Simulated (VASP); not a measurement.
A run of VASP 6.6.1:

INCAR

```
ALGO = Normal ; EDIFF = 1E-6
ENCUT = 520 ; ISIF = 2
ISMEAR = -1 ; LASPH = T
LCHARG = F ; LREAL = F
LWAVE = F ; NBANDS = 36
NELM = 60 ; PREC = Accurate
SIGMA = 0.05
```

KPOINTS

```
k-points
0
Gamma
  8 8 3
```

The input POSCAR:

```
Ge
1.0
    3.9677200192      0.0000000000      0.0000000000
   -1.9838600096      3.4361463317      0.0000000000
    0.0000000000      0.0000000000     10.7689417645
Ge
4
Direct
    0.6666666667      0.3333333333      0.4148480000
    0.3333333333      0.6666666667      0.9148480000
    0.0000000000      0.0000000000      0.4774520000
    0.0000000000      0.0000000000      0.9774520000
```

Potentials or basis: VASP PAW LDA potentials, release 64 (Ge_d).

Command:

```sh
$ cat potpaw_LDA.64/Ge_d/POTCAR > POTCAR
$ mpirun -np 1 vasp_std > vasp.out
```

Hardware: 1 thread of Intel(R) Xeon(R) 6975P-C (Granite Rapids) (shared host).

Task: Estimate the wall time of this run.

Result: Run time: 54 s on 1 thread of Intel(R) Xeon(R) 6975P-C (Granite Rapids) (shared host), peak memory 0.24 GiB. Counts: scf iterations 14, k points 20.
